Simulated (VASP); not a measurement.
# ZrN2 (R-3m) in VASP: single point with PBEsol

Aim: the single point of ZrN2 with PBEsol.

Program: VASP 6.6.1. These are calculated values, not measurements. Logs are shortened: lines on timing, memory, paths and dates and some standing lists are left out, and cuts for length are marked.

## (1) The cell of the first run

The structure is trigonal, space group R-3m (No. 166). Conventional cell: a = 3.357 Å, b = 3.357 Å, c = 17.038 Å, α = 90.00°, β = 90.00°, γ = 120.00°. Zr (site symmetry -3m) has 6 N at 2.16 Å within 2.9 Å. N (site symmetry 3m) has 3 Zr at 2.16 Å and 3 N at 2.71 Å within 2.9 Å.

## (2) Single point, PBEsol

INCAR

```
SYSTEM = ZrN2
PREC     = Accurate       ! precision mode
ENCUT    = 600            ! plane-wave cutoff, eV
EDIFF    = 1E-6           ! SCF threshold, eV
ISMEAR   = 0              ! smearing method
SIGMA    = 0.05           ! smearing width, eV
LREAL    = .FALSE.        ! projectors in reciprocal space
LASPH    = .TRUE.         ! aspherical terms in the spheres
NELM     = 120            ! most SCF steps
ALGO     = Normal         ! electronic algorithm
ISIF     = 2              ! what is computed and relaxed
LWAVE    = .FALSE.        ! write WAVECAR
LCHARG   = .TRUE.         ! write CHGCAR
GGA      = PS             ! functional
LELF     = .TRUE.         ! ELF
LVHAR    = .TRUE.       
NBANDS   = 18             ! bands
GGA_COMPAT= .FALSE.
```

KPOINTS

```
regular mesh
0
G
  14 14 14
  0 0 0
```

POSCAR

```
ZrN2
1.0
    1.6785746548      0.9691255288      5.6793863992
   -1.6785746548      0.9691255288      5.6793863992
    0.0000000000     -1.9382510576      5.6793863992
Zr N
1 2
Direct
    0.5000000000      0.5000000000      0.5000000000
    0.2222170724      0.2222170724      0.2222170724
    0.7777829276      0.7777829276      0.7777829276
```

Potentials or basis: VASP PAW PBE potentials, release 64 (Zr_sv, N).

The run is started by

```
$ cat potpaw_PBE.64/Zr_sv/POTCAR potpaw_PBE.64/N/POTCAR > POTCAR
$ mpirun -np 1 vasp_std > vasp.out
```

OUTCAR:

```text
SYSTEM = ZrN2
   PREC = Accurate
   ENCUT = 600
   EDIFF = 1E-6
   ISMEAR = 0
   LREAL = .FALSE.
   LASPH = .TRUE.
   NELM = 120
   ISIF = 2
   GGA = PS

 ion  position               nearest neighbor table
   1  0.500  0.500  0.500-   2 2.16   3 2.16   2 2.16   2 2.16   3 2.16   3 2.16
   2  0.222  0.222  0.222-   1 2.16   1 2.16   1 2.16
   3  0.778  0.778  0.778-   1 2.16   1 2.16   1 2.16

  LATTYP: Found a trigonal (rhomboedric) cell.
 ALAT       =     6.0010204994
 COS(alpha) =     0.8435191856

  Lattice vectors:

 A1 = (   1.6785746548,   0.9691255288,   5.6793863992)
 A2 = (  -1.6785746548,   0.9691255288,   5.6793863992)
 A3 = (   0.0000000000,  -1.9382510576,   5.6793863992)

Analysis of symmetry for initial positions (statically):
=====================================================================
 Subroutine PRICEL returns:
 Original cell was already a primitive cell.

 Routine SETGRP: Setting up the symmetry group for a
 trigonal (rhombohedral) supercell.

 Subroutine GETGRP returns: Found 12 space group operations
 (whereof 12 operations were pure point group operations)
 out of a pool of 12 trial point group operations.

The static configuration has the point symmetry D_3d.

Analysis of symmetry for dynamics (positions and initial velocities):
=====================================================================
 Subroutine PRICEL returns:
 Original cell was already a primitive cell.

 Routine SETGRP: Setting up the symmetry group for a
 trigonal (rhombohedral) supercell.

 Subroutine GETGRP returns: Found 12 space group operations
 (whereof 12 operations were pure point group operations)
 out of a pool of 12 trial point group operations.

The dynamic configuration has the point symmetry D_3d.

 Subroutine INISYM returns: Found 12 space group operations
 (whereof 12 operations are pure point group operations),
 and found     1 'primitive' translations

----------------------------------------------------------------------------------------

                                     Primitive cell

  volume of cell :      55.4336

  direct lattice vectors                    reciprocal lattice vectors
     1.678574655  0.969125529  5.679386399     0.297871768  0.171976345  0.058691786
    -1.678574655  0.969125529  5.679386399    -0.297871768  0.171976345  0.058691786
     0.000000000 -1.938251058  5.679386399     0.000000000 -0.343952691  0.058691786

  length of vectors
     6.001020499  6.001020499  6.001020499     0.348924317  0.348924317  0.348924317

  position of ions in fractional coordinates (direct lattice)
     0.500000000  0.500000000  0.500000000
     0.222217072  0.222217072  0.222217072
     0.777782928  0.777782928  0.777782928

  ion indices of the primitive-cell ions
   primitive index   ion index
                 1           1
                 2           2
                 3           3

----------------------------------------------------------------------------------------

 KPOINTS: regular mesh

Automatic generation of k-mesh.
 Grid dimensions read from file:
 generate k-points for:   14   14   14

 Generating k-lattice:

  Cartesian coordinates                     Fractional coordinates (reciprocal lattice)
     0.021276555  0.012284025  0.004192270     0.071428571  0.000000000  0.000000000
    -0.021276555  0.012284025  0.004192270     0.000000000  0.071428571  0.000000000
     0.000000000 -0.024568049  0.004192270     0.000000000  0.000000000  0.071428571

  Length of vectors
     0.024923166  0.024923166  0.024923166

  Shift w.r.t. Gamma in fractional coordinates (k-lattice)
     0.000000000  0.000000000  0.000000000

 Subroutine IBZKPT returns following result:
 ===========================================

 Found    288 irreducible k-points:

 Following reciprocal coordinates:
            Coordinates               Weight
  0.000000  0.000000  0.000000      1.000000
  0.071429  0.000000  0.000000      6.000000
  0.142857  0.000000  0.000000      6.000000
  0.214286  0.000000 -0.000000      6.000000
  0.285714 -0.000000 -0.000000      6.000000
  0.357143  0.000000 -0.000000      6.000000
[... 16 lines left out ...]
  0.214286  0.142857 -0.000000     12.000000
  0.285714  0.142857  0.000000     12.000000
 [... further k-points ...]
   k-points           NKPTS =    288   k-points in BZ     NKDIM =    288   number of bands    NBANDS=     18
   number of dos      NEDOS =    301   number of ions     NIONS =      3
   total plane-waves  NPLWV = 110592
   dimension x,y,z NGX =    48 NGY =   48 NGZ =   48
   dimension x,y,z NGXF=    96 NGYF=   96 NGZF=   96
   ions per type =               1   2
   NGX,Y,Z   is equivalent  to a cutoff of  13.30, 13.30, 13.30 a.u.
   NGXF,Y,Z  is equivalent  to a cutoff of  26.59, 26.59, 26.59 a.u.
 SYSTEM =  ZrN2
   PREC   = accura    normal or accurate (medium, high low for compatibility)
   ISTART =      0    job   : 0-new  1-cont  2-samecut
   ICHARG =      2    charge: 1-file 2-atom 10-const
   ISPIN  =      1    spin polarized calculation?
   LNONCOLLINEAR =      F non collinear calculations
   LSORBIT =      F    spin-orbit coupling
   LASPH  =      T    aspherical Exc in radial PAW
   ENCUT  =  600.0 eV  44.10 Ry    6.64 a.u.  11.99 11.99 11.99*2*pi/ulx,y,z
   NELM   =    120;   NELMIN=  2; NELMDL= -5     # of ELM steps
   EDIFF  = 0.1E-05   stopping-criterion for ELM
   LREAL  =      F    real-space projection
   EDIFFG = 0.1E-04   stopping-criterion for IOM
   NSW    =      0    number of steps for IOM
   IBRION =     -1    ionic relax: 0-MD 1-quasi-New 2-CG
   NFREE  =      0    steps in history (QN), initial steepest desc. (CG)
   ISIF   =      2    stress and relaxation
   ISYM   =      2    0-nonsym 1-usesym 2-fastsym
   POTIM  = 0.5000    time-step for ionic-motion
   TEBEG  =    0.0;   TEEND  =   0.0 temperature during run
   PSTRESS=    0.0 pullay stress
   NELECT =      22.0000    total number of electrons
   NUPDOWN=      -1.0000    fix difference up-down
   EMIN   =  10.00;   EMAX   =-10.00  energy-range for DOS
   EFERMI =   0.00;   METHOD = LEGACY
   ISMEAR =     0;   SIGMA  =   0.05  broadening in eV -4-tet -1-fermi 0-gaus
   EFERMI_NEDOS =   21; number of points for ismear=-14 and -15
   IALGO  =     38    algorithm
   IMIX   =      4    mixing-type and parameters
     AMIX     =   0.40;   BMIX     =  1.00
     AMIX_MAG =   1.60;   BMIX_MAG =  1.00
  volume/ion in A,a.u.               =      18.48       124.69
  Fermi-wavevector in a.u.,A,eV,Ry     =   1.203071  2.273475 19.692799  1.447380
  Thomas-Fermi vector in A             =   2.338835
   LORBIT       =      0    0 simple, 1 ext, 2 COOP (PROOUT), +10 PAW based schemes
   GGA     = PS    functional components
   LHFCALC =     F    Hartree Fock is set to
   AEXX    =    0.0000 exact exchange contribution
   IVDW    =     0    specifies the selected vdW correction
   LEPSILON=     F    determine dielectric tensor
   LRPA    =     F    only Hartree local field effects (RPA)
 non-spin polarized calculation
 Gauss-broadening in eV      SIGMA  =   0.05
  energy-cutoff  :      600.00
  volume of cell :       55.43
 maximum number of plane-waves:      1870
   NGX = 23   NGY = 23   NGZ = 23

 number of electron      22.0000000 magnetization

 Free energy of the ion-electron system (eV)
  ---------------------------------------------------
  ext. energy  EPLUGINS =         0.00000000
  ---------------------------------------------------
  free energy    TOTEN  =       -26.17790329 eV

  energy without entropy =      -26.17461350  energy(sigma->0) =      -26.17625840

 E-fermi :   1.7995     XC(G=0):  -8.8418

 val. band max:        1.7976705515   @ k =  -0.1429   0.4286   0.0714
 cond. band min:       1.8006153083   @ k =  -0.2143   0.4286   0.1429
 fundamental gap:      0.0029447568
 Fermi energy:         1.7995140009

 k-point     1 :       0.0000    0.0000    0.0000
  band No.  band energies     occupation
      1     -45.4810      2.00000
      2     -23.7585      2.00000
      3     -23.3632      2.00000
      4     -23.3632      2.00000
      5     -11.8177      2.00000
      6      -9.4037      2.00000
[... 10 lines left out ...]
     17      11.4629      0.00000
     18      11.8168      0.00000

 k-point     2 :       0.0714    0.0000    0.0000
  band No.  band energies     occupation
      1     -45.4774      2.00000
      2     -23.7505      2.00000
      3     -23.4093      2.00000
      4     -23.3716      2.00000
      5     -11.7238      2.00000
      6      -9.4800      2.00000
[... 10 lines left out ...]
     17      10.9927      0.00000
     18      11.7478      0.00000

 k-point     3 :       0.1429    0.0000    0.0000
  band No.  band energies     occupation
      1     -45.4672      2.00000
      2     -23.7281      2.00000
      3     -23.5354      2.00000
      4     -23.3950      2.00000
      5     -11.4647      2.00000
      6      -9.6790      2.00000
[... 10 lines left out ...]
     17      10.5444      0.00000
     18      11.5804      0.00000

 k-point     4 :       0.2143    0.0000   -0.0000
  band No.  band energies     occupation
      1     -45.4525      2.00000
      2     -23.7229      2.00000
      3     -23.6838      2.00000
      4     -23.4286      2.00000
      5     -11.1130      2.00000
      6      -9.9170      2.00000
[... 375 lines left out ...]
      4     -23.3950      2.00000
      5     -11.4627      2.00000
      6      -9.6822      2.00000
[... 10 lines left out ...]
     17      10.4516      0.00000
     18      11.5625      0.00000

 k-point    23 :       0.2143    0.1429   -0.0000
  band No.  band energies     occupation
      1     -45.4580      2.00000
      2     -23.7085      2.00000
      3     -23.6393      2.00000
      4     -23.4222      2.00000
      5     -11.2313      2.00000
      6      -9.8468      2.00000
[... 10 lines left out ...]
     17      10.2802      0.00000
     18      11.4139      0.00000

 k-point    24 :       0.2857    0.1429    0.0000
  band No.  band energies     occupation
      1     -45.4447      2.00000
      2     -23.7772      2.00000
      3     -23.6791      2.00000
      4     -23.4707      2.00000
      5     -10.9010      2.00000
      6     -10.0597      2.00000
[... 10 lines left out ...]
     17      10.3724      0.00000
     18      11.3537      0.00000

 [... further k-points ...]

------------------------ aborting loop because EDIFF is reached ----------------------------------------

  FORCE on cell =-STRESS in cart. coord.  units (eV):
  Direction    XX          YY          ZZ          XY          YZ          ZX
  --------------------------------------------------------------------------------------
  -------------------------------------------------------------------------------------
  Total        0.1495829      0.1495829     -0.1721331     -0.0000000      0.0000000      0.0000000
  in kB        4.3233375      4.3233375     -4.9750989     -0.0000000      0.0000000      0.0000000
  external PRESSURE =       1.2238587 kB  Pullay stress =       0.0000000 kB

 VOLUME and BASIS-vectors are now :
 -----------------------------------------------------------------------------
  energy-cutoff  :      600.00
  volume of cell :       55.43
      direct lattice vectors                 reciprocal lattice vectors
     1.678574655  0.969125529  5.679386399     0.297871768  0.171976345  0.058691786
    -1.678574655  0.969125529  5.679386399    -0.297871768  0.171976345  0.058691786
     0.000000000 -1.938251058  5.679386399     0.000000000 -0.343952691  0.058691786

 POSITION                                       TOTAL-FORCE (eV/Angst)
 -----------------------------------------------------------------------------------
      0.00000      0.00000      8.51908         0.000000     -0.000000      0.000000
      0.00000      0.00000      3.78617        -0.000000     -0.000000      0.027722
      0.00000      0.00000     13.25199        -0.000000      0.000000     -0.027722
 -----------------------------------------------------------------------------------
    total drift:                                0.000000      0.000000      0.000000

  FREE ENERGIE OF THE ION-ELECTRON SYSTEM (eV)
  ---------------------------------------------------
  free  energy   TOTEN  =       -26.1779032928 eV

  energy  without entropy=      -26.1746134981  energy(sigma->0) =      -26.17625840
```

It took 25 min on 1 thread of Oxide Virtual Turin-like, shared host; peak memory 0.53 GiB.

What came out:

```yaml
Free_energy: -26.1779 eV
Pressure: 0.1 GPa
Largest_force: 0.028 eV/Å
Band_gap_on_the_k_mesh: zero (bands 11 and 12 overlap by 0.47 eV)
```

Forces in eV/Å, atoms in the order of the input:
```
Zr   0.000  0.000  0.000
N    0.000  0.000  0.028
N    0.000  0.000 -0.028
```

Stress tensor (GPa, compression positive):
```
 0.43  0.00  0.00
 0.00  0.43  0.00
 0.00  0.00 -0.50
```

Levels at points of the mesh, in eV from the Fermi level:
```csv
k point,band 7,band 8,band 9,band 10,band 11,band 12,band 13,band 14,band 15,band 16
"(0.00, 0.00, 0.00)",-3.61,-3.61,-3.17,-0.19,0.43,0.43,3.78,3.78,5.57,6.95
"(0.50, 0.00, 0.00)",-3.98,-2.30,-1.43,-1.02,-0.50,-0.03,4.23,4.90,5.35,9.07
"(0.50, 0.50, 0.00)",-4.04,-2.29,-1.55,-0.78,-0.53,0.10,4.03,4.92,5.36,9.08
"(0.50, 0.50, 0.50)",-3.61,-3.61,-2.80,-0.74,0.42,0.42,3.79,3.79,5.74,7.33
```

Caveat: the PAW data sets were made with another functional, which shifts forces and pressure a little.
